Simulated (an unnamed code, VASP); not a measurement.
## V in VASP and in the unnamed code

```
V
1.0
     2.67837    0.00000    0.00000
    -1.33918    2.31953    0.00000
     0.00000    0.00000    4.33895
V
2
Cartesian
  -0.2009 1.4304 0.7593
  1.5401 0.8892 3.5796
```

Change from the starting cell: shortest bond scaled by 0.7, crystal datasets.

Alike in both runs: task electric field gradients; functional PBE; k mesh 13 × 13 × 7; occupations fermi-dirac, width 0.05 eV; no spin polarisation.

|  | VASP | unnamed code |
| --- | --- | --- |
| version | VASP 6.6.1 | unnamed code |
| potentials or method | VASP PAW PBE potentials, release 64 (V_sv), cutoff 520 eV | all-electron PAW with datasets made for the crystal, scalar-relativistic |

```tsv
	VASP	unnamed code	unnamed code less VASP
pressure (GPa)	39.0	32.9	-6.13
traceless stress, the component that is largest in VASP (GPa)	-7.19	-12.87	-5.675
rms of the force components (eV/Å)	3.148	2.367	-0.7811
size of Vzz on the site where it differs most (V/Å²)	95.0	90.5	-4.50
```

Atom by atom the forces differ by 0.912 eV/Å (rms over components). The pressures are high and differ by over a tenth, so treat them with care. The unnamed code ran all-electron here, and VASP with PAW potentials.

Run times:

- unnamed code: 53 s of wall time on 1 thread of an Arm Neoverse V1, started by `dft run input.yaml --threads 1 --pin off --max-ram 2048MiB --backend cpu --events-out ev --progress --plain --runs-dir out`.

Each run was timed once on a shared host, so it is rough. A run may also have computed things that aren't shown. The unnamed code was a development build.
